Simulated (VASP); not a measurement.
# CuB16P16 (a cell with a defect) in VASP: a series of runs, part 2 of 2

VASP 6.6.1.

### Step 3. Single point, PBE

The input, INCAR:

```
SYSTEM = CuB16P16
PREC = Accurate ; ENCUT = 520
EDIFF = 1E-6 ; ISMEAR = -1
SIGMA = 0.01 ; LREAL = Auto
LASPH = .TRUE. ; NELM = 120
ALGO = Normal ; ISIF = 2
LWAVE = .FALSE. ; LCHARG = .FALSE.
GGA = PE ; NBANDS = 92
NELECT = 138.0 ; GGA_COMPAT = .FALSE.
```

The input, KPOINTS:

```
Automatic mesh
0
G
  1 1 1
  0 0 0
```

The input, POSCAR:

```
CuB16P16
1.0
   -4.5480984000      4.5480984000     -4.5480984000
    4.5480984000      4.5480984000      4.5480984000
    4.5480984000     -4.5480984000     -4.5480984000
B P Cu
16 16 1
Direct
   -0.0005613335     -0.0047613306     -0.0051689735
   -0.0120814229      0.2363163471      0.7330950667
    0.0001453355      0.4955673343      0.4952023465
    0.0116039706      0.7482363398      0.2450227330
    0.2487017431     -0.0050372701      0.7454563868
    0.2510964802      0.2462517082      0.4972514447
    0.2431203995      0.4900888908      0.2444881140
    0.2470992052      0.7489793976     -0.0071833318
    0.4998438468      0.0015917642      0.4973149877
    0.4997309425      0.2658382457      0.2451459713
    0.4999669752      0.4914901357     -0.0096522758
    0.4997359996      0.7482846018      0.7536062764
    0.7524973514      0.0016433242      0.2454806167
    0.7509771556      0.2460885631     -0.0033501914
    0.7485873657      0.4950434889      0.7459824308
    0.7564851719      0.7467219707      0.5011516461
   -0.0007250283     -0.0042326481      0.7453121507
   -0.0007560303      0.2445940923      0.4919305396
    0.0004148987      0.4963817406      0.2459493840
    0.0004300699      0.7452545442     -0.0074274998
    0.2531332655     -0.0024733414      0.4981624848
    0.2460470073      0.2467790714      0.2460693243
    0.2312402696      0.4746746464     -0.0214875518
    0.2480967650      0.7453928437      0.7460547687
    0.4998813350      0.0262664722      0.2467848981
    0.4998088872      0.2469013203     -0.0085883146
    0.4998158131      0.4971879017      0.7462138462
    0.4998636353      0.7431359665      0.5076773405
    0.7514685698     -0.0029492546     -0.0023120652
    0.7464729655      0.2442625252      0.7448980216
    0.7535230548      0.5004414592      0.4997798640
    0.7681825881      0.7431398142      0.2469662925
    0.4996487103      0.7575635347      0.2373259998
```

Potentials or basis: VASP PAW PBE potentials, release 64 (B, P, Cu).

Run with:

```bash
$ cat potpaw_PBE.64/B/POTCAR potpaw_PBE.64/P/POTCAR potpaw_PBE.64/Cu/POTCAR > POTCAR
$ mpirun -np 1 vasp_gam > vasp.out
```

OUTCAR:

```text
SYSTEM = CuB16P16
   PREC = Accurate
   ENCUT = 520
   EDIFF = 1E-6
   ISMEAR = -1
   LREAL = Auto
   LASPH = .TRUE.
   NELM = 120
   ISIF = 2
   GGA = PE
   NELECT = 138.0

 ion  position               nearest neighbor table
   1  0.999  0.995  0.995-  29 1.97  20 1.97  17 1.97  22 1.97
   2  0.988  0.236  0.733-  23 1.91  18 1.95  30 1.96  17 1.96
   3  0.000  0.496  0.495-  24 1.97  18 1.97  19 1.97  31 1.97
   4  0.012  0.748  0.245-  32 1.91  20 1.95  21 1.96  19 1.96
   5  0.249  0.995  0.745-  24 1.97  17 1.97  21 1.97  26 1.97
   6  0.251  0.246  0.497-  27 1.97  18 1.97  21 1.97  22 1.97
   7  0.243  0.490  0.244-  22 1.93  19 1.93  23 2.03  28 2.03  33 2.42
   8  0.247  0.749  0.993-  20 1.93  24 1.94  25 2.07  23 2.08  33 2.22
   9  0.500  0.002  0.497-  30 1.94  21 1.94  25 2.05  28 2.06  33 2.29
  10  0.500  0.266  0.245-  25 1.89  26 1.95  22 1.96  31 1.96
  11  0.500  0.491  0.990-  26 1.93  27 1.94  32 2.04  23 2.04  33 2.34
  12  0.500  0.748  0.754-  28 1.92  24 1.96  29 1.96  27 1.96
  13  0.752  0.002  0.245-  18 1.93  29 1.94  25 2.07  32 2.08  33 2.22
  14  0.751  0.246  0.997-  29 1.97  30 1.97  19 1.97  26 1.97
  15  0.749  0.495  0.746-  27 1.97  20 1.97  31 1.97  30 1.97
  16  0.756  0.747  0.501-  31 1.93  17 1.93  32 2.03  28 2.03  33 2.42
  17  0.999  0.996  0.745-  16 1.93   2 1.96   1 1.97   5 1.97
  18  0.999  0.245  0.492-  13 1.93   2 1.95   6 1.97   3 1.97
  19  0.000  0.496  0.246-   7 1.93   4 1.96   3 1.97  14 1.97
  20  0.000  0.745  0.993-   8 1.93   4 1.95   1 1.97  15 1.97
  21  0.253  0.998  0.498-   9 1.94   4 1.96   5 1.97   6 1.97
  22  0.246  0.247  0.246-   7 1.93  10 1.96   6 1.97   1 1.97
  23  0.231  0.475  0.979-   2 1.91   7 2.03  11 2.04   8 2.08  33 2.13
  24  0.248  0.745  0.746-   8 1.94  12 1.96   3 1.97   5 1.97
  25  0.500  0.026  0.247-  10 1.89   9 2.05  13 2.07   8 2.07  33 2.09
  26  0.500  0.247  0.991-  11 1.93  10 1.95   5 1.97  14 1.97
  27  0.500  0.497  0.746-  11 1.94  12 1.96   6 1.97  15 1.97
  28  0.500  0.743  0.508-  12 1.92  16 2.03   7 2.03   9 2.06  33 2.17
  29  0.751  0.997  0.998-  13 1.94  12 1.96   1 1.97  14 1.97
  30  0.746  0.244  0.745-   9 1.94   2 1.96  14 1.97  15 1.97
  31  0.754  0.500  0.500-  16 1.93  10 1.96  15 1.97   3 1.97
  32  0.768  0.743  0.247-   4 1.91  16 2.03  11 2.04  13 2.08  33 2.13
  33  0.500  0.758  0.237-  25 2.09  23 2.13  32 2.13  28 2.17   8 2.22  13 2.22   9 2.29  11 2.34
                             7 2.42  16 2.42

  LATTYP: Found a body centered cubic cell.
 ALAT       =     9.0961968000

  Lattice vectors:
[... 201 lines left out ...]
  energy-cutoff  :      520.00
  volume of cell :      376.31
 maximum number of plane-waves:      5075
 NGX is ok and might be reduce to    60
   NGX = 29   NGY = 29   NGZ = 29

 number of electron     138.0000001 magnetization

 Free energy of the ion-electron system (eV)
  ---------------------------------------------------
  ext. energy  EPLUGINS =         0.00000000
  ---------------------------------------------------
  free energy    TOTEN  =      -209.37264921 eV

  energy without entropy =     -209.37264921  energy(sigma->0) =     -209.37264921

 E-fermi :   8.0911     XC(G=0): -11.0168

 val. band max:        7.8218048428   @ k =   0.0000   0.0000   0.0000
 cond. band min:       8.7659756290   @ k =   0.0000   0.0000   0.0000
 fundamental gap:      0.9441707863
 Fermi energy:         8.0911041083

 k-point     1 :       0.0000    0.0000    0.0000
  band No.  band energies     occupation
      1      -7.8218      2.00000
      2      -5.3257      2.00000
      3      -5.2520      2.00000
      4      -5.2268      2.00000
      5      -5.2062      2.00000
      6      -4.9045      2.00000
[... 73 lines left out ...]
     80      11.4607      0.00000
     81      11.4729      0.00000
 [bands above 81 left out]

------------------------ aborting loop because EDIFF is reached ----------------------------------------

  FORCE on cell =-STRESS in cart. coord.  units (eV):
  Direction    XX          YY          ZZ          XY          YZ          ZX
  --------------------------------------------------------------------------------------
  -------------------------------------------------------------------------------------
  Total        3.8616833      3.9925961      3.9933637      0.9459942      0.2017510      0.9394488
  in kB       16.4413582     16.9987275     17.0019958      4.0276296      0.8589674      3.9997620
  external PRESSURE =      16.8140272 kB  Pullay stress =       0.0000000 kB

 VOLUME and BASIS-vectors are now :
 -----------------------------------------------------------------------------
  energy-cutoff  :      520.00
  volume of cell :      376.31
      direct lattice vectors                 reciprocal lattice vectors
    -4.548098400  4.548098400 -4.548098400     0.000000000  0.109936056 -0.109936056
     4.548098400  4.548098400  4.548098400     0.109936056  0.109936056  0.000000000
     4.548098400 -4.548098400 -4.548098400     0.109936056  0.000000000 -0.109936056

 POSITION                                       TOTAL-FORCE (eV/Angst)
 -----------------------------------------------------------------------------------
      4.50549      4.54740     -4.54369         0.011418      0.008083      0.005093
     -0.08417      2.23375     -6.75255        -0.003664     -0.009614      0.005838
      4.50546      0.00232      0.00100         0.011633      0.007652      0.004997
      4.46466      2.34144      2.23589        -0.011211      0.006862     -0.008771
      6.78448      2.26590      0.00366         0.003853      0.018866     -0.000242
      2.23951      0.00044     -2.28358         0.003020      0.009262      0.022845
[... 25 lines left out ...]
      1.00933      5.75042     -1.23712         0.025934      0.075528      0.038589
      2.25240      4.63854      0.09364        -0.048114     -0.298315     -0.303848
 -----------------------------------------------------------------------------------
    total drift:                               -0.020858      0.002648      0.001634

  FREE ENERGIE OF THE ION-ELECTRON SYSTEM (eV)
  ---------------------------------------------------
  free  energy   TOTEN  =      -209.3726492129 eV

  energy  without entropy=     -209.3726492129  energy(sigma->0) =     -209.37264921
```

stdout:

```text
POSCAR found type information on POSCAR B P Cu
 POSCAR found :  3 types and      33 ions
 scaLAPACK will be used
 LDA part: xc-table for (Slater+PW92), standard interpolation
 POSCAR, INCAR and KPOINTS ok, starting setup
 FFT: planning ... GRIDC
 FFT: planning ... GRID_SOFT
 FFT: planning ... GRID
 WAVECAR not read
 entering main loop
 the old and the new charge density differ
 old charge density:   139.00000 new  138.00000
    0.379E+01
```

Wall time 1.9 min (1 thread of Intel Xeon (Emerald Rapids), shared host); peak memory 0.45 GiB.

Results:

| Item | Value |
| --- | --- |
| Free energy | -209.3726 eV |
| Largest force | 0.429 eV/Å |

Forces in eV/Å, atoms in the order of the input:
```
B    0.011  0.008  0.005
B   -0.004 -0.010  0.006
B    0.012  0.008  0.005
B   -0.011  0.007 -0.009
B    0.004  0.019  0.000
B    0.003  0.009  0.023
B    0.013 -0.004  0.009
B   -0.015  0.021  0.020
B    0.034  0.007  0.010
B   -0.029 -0.027 -0.033
B   -0.030  0.017  0.042
B    0.015 -0.014 -0.019
B   -0.014  0.023  0.020
B    0.005  0.001  0.023
B    0.005  0.019  0.008
B    0.012  0.011 -0.009
P   -0.014 -0.002 -0.001
P    0.003  0.009  0.025
P   -0.014 -0.006  0.006
P    0.002  0.019  0.013
P    0.009  0.021  0.014
P   -0.012  0.007  0.015
P    0.015  0.049  0.066
P    0.005  0.007  0.020
P   -0.054 -0.036 -0.033
P    0.006  0.017  0.012
P   -0.018 -0.004 -0.008
P    0.084 -0.004 -0.002
P    0.005  0.017  0.005
P    0.005  0.016  0.018
P   -0.011  0.017  0.013
P    0.026  0.076  0.039
Cu  -0.048 -0.298 -0.304
```

Caveat: the k points lie up to 0.98 Å⁻¹ apart, too coarse for converged energies, forces and pressures; the cell carries a net charge on a neutralising background, which shifts energy and pressure; the cell is charged against a uniform background, so pressure and absolute levels hang on convention.
